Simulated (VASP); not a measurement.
# AlNi in VASP: notebook, part 2 of 2

VASP 6.6.1.

**6. Single point, PBEsol**

Contents of INCAR:

```
ALGO     = Normal         # electronic algorithm
DIPOL    = 0.5 0.5 0.500
EDIFF    = 1E-6           # SCF threshold, eV
ENCUT    = 520            # plane-wave cutoff, eV
GGA      = PS             # functional
IDIPOL   = 3            
ISIF     = 2              # what is computed and relaxed
ISMEAR   = 0              # smearing method
LASPH    = T              # aspherical terms in the spheres
LCHARG   = T              # write CHGCAR
LDIPOL   = T            
LELF     = T              # ELF
LREAL    = F              # projectors in reciprocal space
LVACPOTAV= T            
LVHAR    = T            
LWAVE    = F              # write WAVECAR
NBANDS   = 36             # bands
NELM     = 80             # most SCF steps
PREC     = Accurate       # precision mode
SIGMA    = 0.1            # smearing width, eV
```

Contents of KPOINTS:

```
k-points
0
Gamma
  12 12 1
```

Contents of POSCAR:

```
AlNi
1.0
    2.8621655562      0.0000000000      0.0000000000
    0.0000000000      2.8621655562      0.0000000000
    0.0000000000      0.0000000000     25.0175794467
Ni Al
4 4
Direct
    0.5000000000      0.5000000000      0.3036016765
    0.5000000000      0.5000000000      0.4153054999
    0.5000000000      0.5000000000      0.5276583950
    0.5000000000      0.5000000000      0.6446592828
    0.0000000000      0.0000000000      0.3542950888
    0.0000000000      0.0000000000      0.4706185440
    0.0000000000      0.0000000000      0.5853806791
    0.0000000000      0.0000000000      0.6984808339
```

Potentials or basis: VASP PAW PBE potentials, release 64 (Ni, Al).

Launch:

```console
$ cat potpaw_PBE.64/Ni/POTCAR potpaw_PBE.64/Al/POTCAR > POTCAR
$ mpirun -np 1 vasp_std > vasp.out
```

OUTCAR:

```text
EDIFF = 1E-6
   ENCUT = 520
   GGA = PS
   ISIF = 2
   ISMEAR = 0
   LASPH = T
   LREAL = F
   NELM = 80
   PREC = Accurate

 ion  position               nearest neighbor table
   1  0.500  0.500  0.304-   5 2.39   5 2.39   5 2.39   5 2.39   2 2.79
   2  0.500  0.500  0.415-   6 2.45   6 2.45   6 2.45   6 2.45   5 2.53   5 2.53   5 2.53   5 2.53
                             1 2.79   3 2.81
   3  0.500  0.500  0.528-   6 2.48   6 2.48   6 2.48   6 2.48   7 2.49   7 2.49   7 2.49   7 2.49
                             2 2.81   4 2.93
   4  0.500  0.500  0.645-   8 2.43   8 2.43   8 2.43   8 2.43   7 2.51   7 2.51   7 2.51   7 2.51
                             3 2.93
[... 1162 lines left out ...]
  external PRESSURE =     -11.0118745 kB  Pullay stress =       0.0000000 kB

 VOLUME and BASIS-vectors are now :
 -----------------------------------------------------------------------------
  energy-cutoff  :      520.00
  volume of cell :      204.94
      direct lattice vectors                 reciprocal lattice vectors
     2.862165556  0.000000000  0.000000000     0.349385799  0.000000000  0.000000000
     0.000000000  2.862165556  0.000000000     0.000000000  0.349385799  0.000000000
     0.000000000  0.000000000 25.017579447     0.000000000  0.000000000  0.039971893

 POSITION                                       TOTAL-FORCE (eV/Angst)
 -----------------------------------------------------------------------------------
      1.43108      1.43108      7.59538         0.000000      0.000000     -0.020991
      1.43108      1.43108     10.38994         0.000000      0.000000     -0.009516
      1.43108      1.43108     13.20074         0.000000     -0.000000      0.002934
      1.43108      1.43108     16.12781         0.000000     -0.000000     -0.006545
      0.00000      0.00000      8.86361         0.000000     -0.000000      0.018901
      0.00000      0.00000     11.77374        -0.000000     -0.000000      0.001634
      0.00000      0.00000     14.64481        -0.000000     -0.000000      0.002775
      0.00000      0.00000     17.47430         0.000000     -0.000000      0.010808
 -----------------------------------------------------------------------------------
    total drift:                                0.000000      0.000000     -0.001014

  FREE ENERGIE OF THE ION-ELECTRON SYSTEM (eV)
  ---------------------------------------------------
  free  energy   TOTEN  =       -43.6871012989 eV

  energy  without entropy=      -43.6632171667  energy(sigma->0) =      -43.67515923

 vacuum level on the upper side and lower side of the slab         6.361         7.132
```

OSZICAR:

```text
N       E                     dE             d eps       ncg     rms          rms(c)
DAV:   1     0.334814943828E+03    0.33481E+03   -0.21742E+04  2016   0.138E+03
DAV:   2    -0.251556799212E+02   -0.35997E+03   -0.34599E+03  2068   0.317E+02
DAV:   3    -0.501397771819E+02   -0.24984E+02   -0.24358E+02  2348   0.116E+02
[... 25 lines left out ...]
DAV:  29    -0.436870858399E+02   -0.19989E-04   -0.47288E-06  1548   0.201E-02    0.663E-03
DAV:  30    -0.436870962509E+02   -0.10411E-04   -0.14926E-06  1428   0.120E-02    0.367E-03
DAV:  31    -0.436870990038E+02   -0.27530E-05   -0.42962E-07  1456   0.415E-03    0.278E-03
DAV:  32    -0.436871003105E+02   -0.13067E-05   -0.13727E-07  1340   0.289E-03    0.177E-03
DAV:  33    -0.436871012989E+02   -0.98834E-06   -0.82291E-08  1312   0.243E-03
   1 F= -.43687101E+02 E0= -.43675159E+02  d E =-.238841E-01
```

stdout:

```text
POSCAR found type information on POSCAR NiAl
 POSCAR found :  2 types and       8 ions
 scaLAPACK will be used
 -----------------------------------------------------------------------------
[... 23 lines left out ...]
|     Did not find any points to average over, which means that no vacuum     |
|     field-free region was found. Please increase the size of  your cell     |
|     in the dimension of the dipole correction to obtain accurate            |
|     workfunction values.                                                    |
|                                                                             |
 -----------------------------------------------------------------------------
```

Wall time 17 min (1 thread of Intel Xeon 8259CL, shared host); peak memory 0.39 GiB.

Results:

- Free energy: -43.6871 eV
- Largest force: 0.021 eV/Å
- Band gap on the k mesh: zero (bands 26 and 27 overlap by 1.26 eV)

Forces on the atoms (eV/Å):
```
Ni   0.000  0.000 -0.021
Ni   0.000  0.000 -0.010
Ni   0.000  0.000  0.003
Ni   0.000  0.000 -0.007
Al   0.000  0.000  0.019
Al   0.000  0.000  0.002
Al   0.000  0.000  0.003
Al   0.000  0.000  0.011
```

Levels at points of the mesh, in eV from the Fermi level:
```tsv
k point	band 23	band 24	band 25	band 26	band 27	band 28	band 29	band 30
(0.00, 0.00, 0.00)	-1.01	-0.86	-0.75	-0.65	0.29	1.89	3.58	4.25
(0.50, 0.00, 0.00)	-0.97	-0.92	-0.91	-0.78	-0.67	-0.25	-0.03	1.88
(0.50, 0.50, 0.00)	-0.64	-0.32	0.59	0.59	1.51	1.69	2.07	2.17
```

Caveat: the PAW data sets were made with another functional, which shifts forces and pressure a little.

**7. The runs side by side**

```csv
cell,k mesh,gap on the mesh (eV),largest force (eV/Å)
"a = 2.862, b = 2.862, c = 25.018 Å, 8 atoms, atomic positions A",1 × 1 × 1,-,3.84
"a = 2.862, b = 2.862, c = 25.018 Å, 8 atoms, atomic positions A",6 × 6 × 1,none,1.02
"a = 2.862, b = 2.862, c = 22.155 Å, 6 atoms, atomic positions B",12 × 12 × 1,none,1.03
"a = 2.862, b = 2.862, c = 25.018 Å, 8 atoms, atomic positions A",12 × 12 × 1,none,1.01
"a = 2.862, b = 2.862, c = 25.018 Å, 8 atoms, atomic positions C",12 × 12 × 1,none,0.02
```

Alike in all rows: task single point; level PBEsol; potentials or basis VASP PAW PBE potentials, release 64 (Ni, Al); no spin polarisation; cutoff (eV) 520; smearing gaussian 0.1 eV.

Caveats: some runs use coarse meshes; the PAW data sets were made with another functional, which shifts forces and pressure a little.

Absolute energies hang on the potentials; compare differences alone.
